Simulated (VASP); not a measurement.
# Si2Ni in VASP: single point with PBE

Aim: the single point of Si2Ni with PBE.

Program: VASP 6.6.1. These are calculated values, not measurements. Logs are shortened: lines on timing, memory, paths and dates and some standing lists are left out, and cuts for length are marked.

### Step 1. The cell of the first run

The typed cell holds 6 atoms: a = 3.863 Å, b = 3.863 Å, c = 5.414 Å, α = 90.00°, β = 90.00°, γ = 89.92°.

### Step 2. Single point, PBE

INCAR reads:

```
SYSTEM = Si2Ni
PREC = Accurate
ENCUT = 520
EDIFF = 1E-6
ISMEAR = 0
SIGMA = 0.15
LREAL = .False.
LASPH = .True.
NELM = 80
ALGO = Normal
ISIF = 2
LWAVE = .False.
LCHARG = .False.
GGA = PE
NBANDS = 27
```

KPOINTS reads:

```
regular mesh
0
Gamma
  10 10 6
  0 0 0
```

POSCAR reads:

```
Si2Ni
1.0
   -0.0000230268     -2.7295853294     -2.7334925558
   -0.0001070261      2.7296477793     -2.7335550057
    5.4144094316     -0.0000839993      0.0001300528
Si Ni
4 2
Direct
    0.0000017708      0.4999862987      0.7500024508
    0.5000032557     -0.0000171450      0.2500023516
   -0.0000058133      0.5000134388      0.2499948309
    0.5000000609      0.0000153181      0.7499993300
    0.0000048553     -0.0000013716      0.0000008132
    0.4999958705      0.5000034609      0.5000002235
```

Potentials or basis: VASP PAW PBE potentials, release 64 (Si, Ni).

Launch:

```bash
$ cat potpaw_PBE.64/Si/POTCAR potpaw_PBE.64/Ni/POTCAR > POTCAR
$ mpirun -np 1 vasp_std > vasp.out
```

OUTCAR:

```text
SYSTEM = Si2Ni
   PREC = Accurate
   ENCUT = 520
   EDIFF = 1E-6
   ISMEAR = 0
   LREAL = .False.
   LASPH = .True.
   NELM = 80
   ISIF = 2
   GGA = PE

 ion  position               nearest neighbor table
   1  0.000  0.500  0.750-   6 2.36   5 2.36   6 2.36   5 2.36   3 2.71   3 2.71   4 2.73   4 2.73
                             4 2.73   4 2.73
   2  0.500  1.000  0.250-   5 2.36   5 2.36   6 2.36   6 2.36   4 2.71   4 2.71   3 2.73   3 2.73
                             3 2.73   3 2.73
   3  1.000  0.500  0.250-   5 2.36   6 2.36   6 2.36   5 2.36   1 2.71   1 2.71   2 2.73   2 2.73
                             2 2.73   2 2.73
   4  0.500  0.000  0.750-   5 2.36   5 2.36   6 2.36   6 2.36   2 2.71   2 2.71   1 2.73   1 2.73
                             1 2.73   1 2.73
   5  0.000  1.000  0.000-   2 2.36   3 2.36   4 2.36   4 2.36   1 2.36   2 2.36   3 2.36   1 2.36

   6  0.500  0.500  0.500-   1 2.36   3 2.36   4 2.36   1 2.36   3 2.36   2 2.36   2 2.36   4 2.36

  LATTYP: Found a base centered monoclinic cell.
 ALAT       =    19.6336800612
 B/A-ratio  =     0.2784525136
 C/A-ratio  =     0.3916113988
 COS(beta)  =    -0.9806428324

  Lattice vectors:

 A1 = (  -5.4142184062,  -8.1887968887,   2.7334874028)
 A2 = (  -5.4143484591,  -8.1887344388,  -2.7335601587)
 A3 = (   5.4143254323,   5.4591491094,   0.0000676029)

Analysis of symmetry for initial positions (statically):
=====================================================================
 Subroutine PRICEL returns:
 Original cell was already a primitive cell.

 Routine SETGRP: Setting up the symmetry group for a
 base centered monoclinic supercell.

 Subroutine GETGRP returns: Found  2 space group operations
 (whereof  1 operations were pure point group operations)
 out of a pool of  4 trial point group operations.

The static configuration has the point symmetry C_1 .
 The point group associated with its full space group is S_2 .

Analysis of symmetry for dynamics (positions and initial velocities):
=====================================================================
 Subroutine PRICEL returns:
 Original cell was already a primitive cell.

 Routine SETGRP: Setting up the symmetry group for a
 base centered monoclinic supercell.

 Subroutine GETGRP returns: Found  2 space group operations
 (whereof  1 operations were pure point group operations)
 out of a pool of  4 trial point group operations.

The dynamic configuration has the point symmetry C_1 .
 The point group associated with its full space group is S_2 .

 Subroutine INISYM returns: Found  2 space group operations
 (whereof  1 operations are pure point group operations),
 and found     1 'primitive' translations

----------------------------------------------------------------------------------------

                                     Primitive cell

  volume of cell :      80.7989

  direct lattice vectors                    reciprocal lattice vectors
    -0.000023027 -2.729585329 -2.733492556     0.000001552 -0.183178004 -0.182916177
    -0.000107026  2.729647779 -2.733555006     0.000007235  0.183173819 -0.182911992
     5.414409432 -0.000083999  0.000130053     0.184692350  0.000002842 -0.000004394

  length of vectors
     3.862980407  3.863068726  5.414409434     0.258867744  0.258861826  0.184692350

  position of ions in fractional coordinates (direct lattice)
     0.000001771  0.499986299  0.750002451
     0.500003256  0.999982855  0.250002352
     0.999994187  0.500013439  0.249994831
     0.500000061  0.000015318  0.749999330
     0.000004855  0.999998628  0.000000813
     0.499995871  0.500003461  0.500000224

  ion indices of the primitive-cell ions
   primitive index   ion index
                 1           1
                 2           2
                 3           3
                 4           4
                 5           5
                 6           6

----------------------------------------------------------------------------------------

 KPOINTS: regular mesh

Automatic generation of k-mesh.
 Grid dimensions read from file:
 generate k-points for:   10   10    6

 Generating k-lattice:

  Cartesian coordinates                     Fractional coordinates (reciprocal lattice)
     0.000000155 -0.018317800 -0.018291618     0.100000000  0.000000000  0.000000000
     0.000000724  0.018317382 -0.018291199     0.000000000  0.100000000  0.000000000
     0.030782058  0.000000474 -0.000000732     0.000000000  0.000000000  0.166666667

  Length of vectors
     0.025886774  0.025886183  0.030782058

  Shift w.r.t. Gamma in fractional coordinates (k-lattice)
     0.000000000  0.000000000  0.000000000

 Subroutine IBZKPT returns following result:
 ===========================================

 Found    304 irreducible k-points:

 Following reciprocal coordinates:
            Coordinates               Weight
  0.000000  0.000000  0.000000      1.000000
  0.100000 -0.000000 -0.000000      2.000000
 -0.000000  0.100000  0.000000      2.000000
  0.200000 -0.000000 -0.000000      2.000000
 -0.000000  0.200000  0.000000      2.000000
  0.300000 -0.000000  0.000000      2.000000
[... 16 lines left out ...]
 -0.300000  0.100000  0.000000      2.000000
  0.100000 -0.300000 -0.000000      2.000000
 [... further k-points ...]
   k-points           NKPTS =    304   k-points in BZ     NKDIM =    304   number of bands    NBANDS=     27
   number of dos      NEDOS =    301   number of ions     NIONS =      6
   total plane-waves  NPLWV =  36000
   dimension x,y,z NGX =    30 NGY =   30 NGZ =   40
   dimension x,y,z NGXF=    60 NGYF=   60 NGZF=   80
   ions per type =               4   2
   NGX,Y,Z   is equivalent  to a cutoff of  12.91, 12.91, 12.28 a.u.
   NGXF,Y,Z  is equivalent  to a cutoff of  25.82, 25.82, 24.56 a.u.
 SYSTEM =  Si2Ni
   PREC   = accura    normal or accurate (medium, high low for compatibility)
   ISTART =      0    job   : 0-new  1-cont  2-samecut
   ICHARG =      2    charge: 1-file 2-atom 10-const
   ISPIN  =      1    spin polarized calculation?
   LNONCOLLINEAR =      F non collinear calculations
   LSORBIT =      F    spin-orbit coupling
   LASPH  =      T    aspherical Exc in radial PAW
   ENCUT  =  520.0 eV  38.22 Ry    6.18 a.u.   7.18  7.18 10.07*2*pi/ulx,y,z
   NELM   =     80;   NELMIN=  2; NELMDL= -5     # of ELM steps
   EDIFF  = 0.1E-05   stopping-criterion for ELM
   LREAL  =      F    real-space projection
   EDIFFG = 0.1E-04   stopping-criterion for IOM
   NSW    =      0    number of steps for IOM
   IBRION =     -1    ionic relax: 0-MD 1-quasi-New 2-CG
   NFREE  =      0    steps in history (QN), initial steepest desc. (CG)
   ISIF   =      2    stress and relaxation
   ISYM   =      2    0-nonsym 1-usesym 2-fastsym
   POTIM  = 0.5000    time-step for ionic-motion
   TEBEG  =    0.0;   TEEND  =   0.0 temperature during run
   PSTRESS=    0.0 pullay stress
   NELECT =      36.0000    total number of electrons
   NUPDOWN=      -1.0000    fix difference up-down
   EMIN   =  10.00;   EMAX   =-10.00  energy-range for DOS
   EFERMI =   0.00;   METHOD = LEGACY
   ISMEAR =     0;   SIGMA  =   0.15  broadening in eV -4-tet -1-fermi 0-gaus
   EFERMI_NEDOS =   21; number of points for ismear=-14 and -15
   IALGO  =     38    algorithm
   IMIX   =      4    mixing-type and parameters
     AMIX     =   0.40;   BMIX     =  1.00
     AMIX_MAG =   1.60;   BMIX_MAG =  1.00
  volume/ion in A,a.u.               =      13.47        90.88
  Fermi-wavevector in a.u.,A,eV,Ry     =   1.250376  2.362867 21.271879  1.563439
  Thomas-Fermi vector in A             =   2.384373
   LORBIT       =      0    0 simple, 1 ext, 2 COOP (PROOUT), +10 PAW based schemes
   GGA     = PE    functional components
   LHFCALC =     F    Hartree Fock is set to
   AEXX    =    0.0000 exact exchange contribution
   IVDW    =     0    specifies the selected vdW correction
   LEPSILON=     F    determine dielectric tensor
   LRPA    =     F    only Hartree local field effects (RPA)
 non-spin polarized calculation
 Gauss-broadening in eV      SIGMA  =   0.15
  energy-cutoff  :      520.00
  volume of cell :       80.80
 maximum number of plane-waves:      2212
 NGX is ok and might be reduce to    30

 number of electron      36.0000021 magnetization

 Free energy of the ion-electron system (eV)
  ---------------------------------------------------
  ext. energy  EPLUGINS =         0.00000000
  ---------------------------------------------------
  free energy    TOTEN  =       -34.75456273 eV

  energy without entropy =      -34.73404450  energy(sigma->0) =      -34.74430362

 E-fermi :  10.1034     XC(G=0): -11.4833

 val. band max:       10.0925467223   @ k =   0.3000   0.4000  -0.1667
 cond. band min:      10.1123767046   @ k =   0.4000   0.4000   0.0000
 fundamental gap:      0.0198299823
 Fermi energy:        10.1034330695

 k-point     1 :       0.0000    0.0000    0.0000
  band No.  band energies     occupation
      1      -3.5169      2.00000
      2       0.4725      2.00000
      3       2.2662      2.00000
      4       2.8538      2.00000
      5       5.0478      2.00000
      6       5.0762      2.00000
[... 19 lines left out ...]
     26      14.7274      0.00000
     27      14.9915      0.00000

 k-point     2 :       0.1000   -0.0000   -0.0000
  band No.  band energies     occupation
      1      -3.4203      2.00000
      2       0.5491      2.00000
      3       2.3469      2.00000
      4       2.6020      2.00000
      5       4.8869      2.00000
      6       5.0536      2.00000
[... 19 lines left out ...]
     26      14.3255      0.00000
     27      15.1168      0.00000

 k-point     3 :      -0.0000    0.1000    0.0000
  band No.  band energies     occupation
      1      -3.4203      2.00000
      2       0.5491      2.00000
      3       2.3469      2.00000
      4       2.6019      2.00000
      5       4.8868      2.00000
      6       5.0536      2.00000
[... 594 lines left out ...]
      1      -2.5613      2.00000
      2       0.8623      2.00000
      3       1.2209      2.00000
      4       3.1809      2.00000
      5       3.7114      2.00000
      6       4.6778      2.00000
[... 19 lines left out ...]
     26      15.8131      0.00000
     27      16.1536      0.00000

 k-point    24 :       0.1000   -0.3000   -0.0000
  band No.  band energies     occupation
      1      -2.5614      2.00000
      2       0.8622      2.00000
      3       1.2209      2.00000
      4       3.1808      2.00000
      5       3.7114      2.00000
      6       4.6779      2.00000
[... 19 lines left out ...]
     26      15.8131      0.00000
     27      16.1538      0.00000

 [... further k-points ...]

------------------------ aborting loop because EDIFF is reached ----------------------------------------

  FORCE on cell =-STRESS in cart. coord.  units (eV):
  Direction    XX          YY          ZZ          XY          YZ          ZX
  --------------------------------------------------------------------------------------
  -------------------------------------------------------------------------------------
  Total       -0.0532575     -0.0225939     -0.0555677      0.0009970      0.0009194     -0.0016107
  in kB       -1.0560524     -0.4480182     -1.1018634      0.0197689      0.0182313     -0.0319392
  external PRESSURE =      -0.8686447 kB  Pullay stress =       0.0000000 kB

 VOLUME and BASIS-vectors are now :
 -----------------------------------------------------------------------------
  energy-cutoff  :      520.00
  volume of cell :       80.80
      direct lattice vectors                 reciprocal lattice vectors
    -0.000023027 -2.729585329 -2.733492556     0.000001552 -0.183178004 -0.182916177
    -0.000107026  2.729647779 -2.733555006     0.000007235  0.183173819 -0.182911992
     5.414409432 -0.000083999  0.000130053     0.184692350  0.000002842 -0.000004394

 POSITION                                       TOTAL-FORCE (eV/Angst)
 -----------------------------------------------------------------------------------
      4.06077      1.36472     -1.36665         0.000033      0.000156     -0.000093
      1.35350      1.36478     -4.10023        -0.000044      0.000230     -0.000198
      1.35350     -1.36473     -4.10026         0.000044     -0.000230      0.000198
      4.06079     -1.36481     -1.36669        -0.000033     -0.000156      0.000093
     -0.00010      2.72963     -2.73356        -0.000019      0.000137     -0.000009
      2.70714      0.00001     -2.73346         0.000019     -0.000137      0.000009
 -----------------------------------------------------------------------------------
    total drift:                               -0.000716     -0.000858      0.000579

  FREE ENERGIE OF THE ION-ELECTRON SYSTEM (eV)
  ---------------------------------------------------
  free  energy   TOTEN  =       -34.7545627309 eV

  energy  without entropy=      -34.7340445011  energy(sigma->0) =      -34.74430362
```

It took 4.1 min on 1 thread of Intel Xeon 6975P-C (Granite Rapids), shared host; peak memory 0.6 GiB.

Results:

```
Free energy            : -34.7546 eV
Pressure               : -0.1 GPa
Band gap on the k mesh : zero (bands 18 and 19 overlap by 1.93 eV)
```

Levels at points of the mesh, in eV from the Fermi level:
| k point | band 15 | band 16 | band 17 | band 18 | band 19 | band 20 | band 21 | band 22 |
| --- | --- | --- | --- | --- | --- | --- | --- | --- |
| (0.00, 0.00, 0.00) | -2.98 | -0.47 | -0.46 | 1.45 | 1.62 | 1.72 | 1.74 | 2.30 |
| (0.50, 0.00, 0.00) | -2.63 | -2.63 | -1.11 | -1.11 | 0.97 | 0.97 | 2.77 | 2.77 |
| (0.00, 0.50, 0.00) | -2.63 | -2.63 | -1.11 | -1.11 | 0.97 | 0.97 | 2.77 | 2.77 |
| (0.50, 0.50, 0.00) | -3.31 | -3.30 | -2.98 | -2.98 | -0.42 | -0.41 | 1.49 | 1.50 |
| (0.00, 0.00, 0.50) | -1.71 | -1.71 | -1.55 | -1.55 | -0.48 | -0.48 | 2.02 | 2.03 |
| (0.50, 0.00, 0.50) | -1.40 | -1.40 | -1.34 | -1.34 | 1.77 | 1.77 | 1.80 | 1.80 |
| (0.00, 0.50, 0.50) | -1.40 | -1.40 | -1.34 | -1.34 | 1.77 | 1.77 | 1.80 | 1.80 |
| (0.50, 0.50, 0.50) | -3.06 | -3.06 | -2.31 | -2.31 | 2.22 | 2.22 | 2.24 | 2.24 |

Spin polarisation is off, so any magnetic state and its effect on volume and gap are missing.
